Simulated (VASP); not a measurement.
Write the native input for VASP 6.6.1 that does the following.

```yaml
Task: single point
Functional: PBE
Potentials_or_basis: VASP PAW PBE potentials, release 64 (Al, Se)
Cutoff: 400 eV
k_mesh: 4 × 4 × 1
Occupations: gaussian, width 0.2 eV
Spin: no spin polarisation
Dipole_correction: yes
Further_INCAR_settings: ALGO = Normal; EDIFF = 1e-06; NBANDS = 28; NELMDL = -8
```

The structure of AlSe lies in POSCAR:

```
AlSe
1.0
    7.3150248906      1.0758814820      0.0000000000
   -1.0769544236      7.3148670038      0.0000000000
    0.0000000000      0.0000000000     23.8000000000
Al Se
4 4
Direct
    0.2500000000      0.2500000000      0.2941176471
    0.2500000000      0.7500000000      0.2941176471
    0.7500000000      0.2500000000      0.2941176471
    0.7500000000      0.7500000000      0.2941176471
    0.5000000000      0.5000000000      0.2941176471
    0.5000000000      0.0000000000      0.2941176471
    0.0000000000      0.5000000000      0.2941176471
    0.0000000000      0.0000000000      0.2941176471
```

One way to write it, as run:

INCAR

```
ALGO = Normal
DIPOL = 0.5 0.5 0.294
EDIFF = 1E-6
ENCUT = 400
GGA = PE
GGA_COMPAT = False
IDIPOL = 3
ISIF = 2
ISMEAR = 0
LASPH = True
LCHARG = False
LDIPOL = True
LREAL = False
LWAVE = False
NBANDS = 28
NELM = 120
NELMDL = -8
PREC = Accurate
SIGMA = 0.2
```

KPOINTS

```
k-points
0
Gamma
  4 4 1
```

Potentials or basis: VASP PAW PBE potentials, release 64 (Al, Se).

The run is started by

```bash
$ cat potpaw_PBE.64/Al/POTCAR potpaw_PBE.64/Se/POTCAR > POTCAR
$ mpirun -np 1 vasp_std > vasp.out
```

Results of the run:

| Property | Result |
| --- | --- |
| Band gap on the k mesh | zero (bands 18 and 19 overlap by 0.37 eV) |

Wall time 6.7 min on 1 thread of Intel Xeon 8481C, on a shared host, peak memory 0.78 GiB.
